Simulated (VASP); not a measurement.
Set up this calculation in VASP 6.6.1, as the native input.

| Quantity | Value |
| --- | --- |
| Task | relaxation of cell and atoms |
| Functional | PBEsol |
| Potentials or basis | VASP PAW PBE potentials, release 64 (Sn_d, O) |
| Cutoff | 600 eV |
| k mesh | 10 × 10 × 10 |
| Occupations | fermi-dirac, width 0.05 eV |
| Spin | no spin polarisation |
| Dipole correction | no |
| Further INCAR settings | ALGO = Normal; EDIFF = 1e-06; IBRION = 2; EDIFFG = -0.01; NSW = 60; ISIF = 3 |

The structure of SnO2 lies in POSCAR:

```
SnO2
1.0
    1.6170930752      0.9336291223      4.8005925840
   -1.6170930752      0.9336291223      4.8005925840
    0.0000000000     -1.8672582446      4.8005925840
Sn O
1 2
Direct
    0.5000000000      0.5000000000      0.5000000000
    0.7628300000      0.7628300000      0.7628300000
    0.2371700000      0.2371700000      0.2371700000
```

These files were run (other wordings do the same):

INCAR

```
SYSTEM = SnO2
  PREC = Accurate
  ENCUT = 600
  EDIFF = 1E-6
  ISMEAR = -1
  SIGMA = 0.05
  LREAL = .FALSE.
  LASPH = .TRUE.
  NELM = 80
  ALGO = Normal
  ISIF = 3
  LWAVE = .FALSE.
  LCHARG = .FALSE.
  GGA = PS
  IBRION = 2
  NSW = 60
  EDIFFG = -0.01
```

KPOINTS

```
Automatic mesh
0
G
  10 10 10
  0 0 0
```

Potentials or basis: VASP PAW PBE potentials, release 64 (Sn_d, O).

Launch:

```bash
$ cat potpaw_PBE.64/Sn_d/POTCAR potpaw_PBE.64/O/POTCAR > POTCAR
$ mpirun -np 1 vasp_std > vasp.out
```

It gave:

| Quantity | Value |
| --- | --- |
| Relaxed volume | 12.95 Å³/atom |
| Relaxed cell | a = 4.710 Å, b = 4.710 Å, c = 4.710 Å, α = 39.97°, β = 39.97°, γ = 39.97° |
| Space group after relaxing (to 0.1 Å) | R-3m (No. 166) |
| Energy gained by relaxing | 12.3 meV/atom |
| Ionic steps | 16 |
| Pressure after relaxing | 0.1 GPa |
| Band gap on the k mesh | 1.66 eV |

Caveat: the PAW data sets were made with another functional, which shifts forces and pressure a little; spin-orbit coupling is left out, which moves the levels of the heavy elements.

Wall time 20 min on 1 thread of Intel(R) Xeon(R) 6975P-C (Granite Rapids), on a shared host, peak memory 0.34 GiB.
